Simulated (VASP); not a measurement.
Input of a VASP 6.6.1 run:

Contents of INCAR:

```
SYSTEM = LiF
  PREC = Accurate
  ENCUT = 750
  EDIFF = 1E-7
  ISMEAR = 0
  SIGMA = 0.02
  LREAL = .FALSE.
  LASPH = .TRUE.
  NELM = 120
  ALGO = Normal
  ISIF = 3
  LWAVE = .FALSE.
  LCHARG = .FALSE.
  IBRION = 2
  NSW = 100
  EDIFFG = -0.005
  GGA_COMPAT = .FALSE.
  NELMIN = 4
```

File KPOINTS:

```
Automatic mesh
0
G
  10 10 10
  0 0 0
```

The input POSCAR:

```
LiF
1.0
    0.0000000000      2.0140000000      2.0140000000
    2.0140000000      0.0000000000      2.0140000000
    2.0140000000      2.0140000000      0.0000000000
Li F
1 1
Direct
    0.0000000000      0.0000000000      0.0000000000
    0.5000000000      0.5000000000      0.5000000000
```

Potentials or basis: VASP PAW LDA potentials, release 64 (Li_sv, F).

Run with:

```console
$ cat potpaw_LDA.64/Li_sv/POTCAR potpaw_LDA.64/F/POTCAR > POTCAR
$ mpirun -np 1 vasp_std > vasp.out
```

Problem. Estimate the relaxed cell.

Solution. a = 2.761 Å, b = 2.761 Å, c = 2.761 Å, α = 60.00°, β = 60.00°, γ = 60.00°.

Problem. Predict the relaxed volume.

Solution. 7.44 Å³/atom.

Final structure:
```cif
data_structure
_symmetry_space_group_name_H-M 'P 1'
_symmetry_Int_Tables_number 1
_cell_length_a 2.7607
_cell_length_b 2.7607
_cell_length_c 2.7607
_cell_angle_alpha 60.000
_cell_angle_beta 60.000
_cell_angle_gamma 60.000
_cell_volume 14.88
loop_
_atom_site_label
_atom_site_type_symbol
_atom_site_fract_x
_atom_site_fract_y
_atom_site_fract_z
_atom_site_occupancy
Li1 Li 0.00000 0.00000 0.00000 1
F1 F 0.50000 0.50000 0.50000 1
```

LDA usually gives volumes a few per cent too small. Zero-point motion and thermal expansion aren't in these numbers.

Timing: the LDA cell relaxation behind this (2 atoms in its input) took 21 s of wall time on one MPI rank of Intel Xeon (Emerald Rapids). The host was shared with other jobs, which can slow a run.
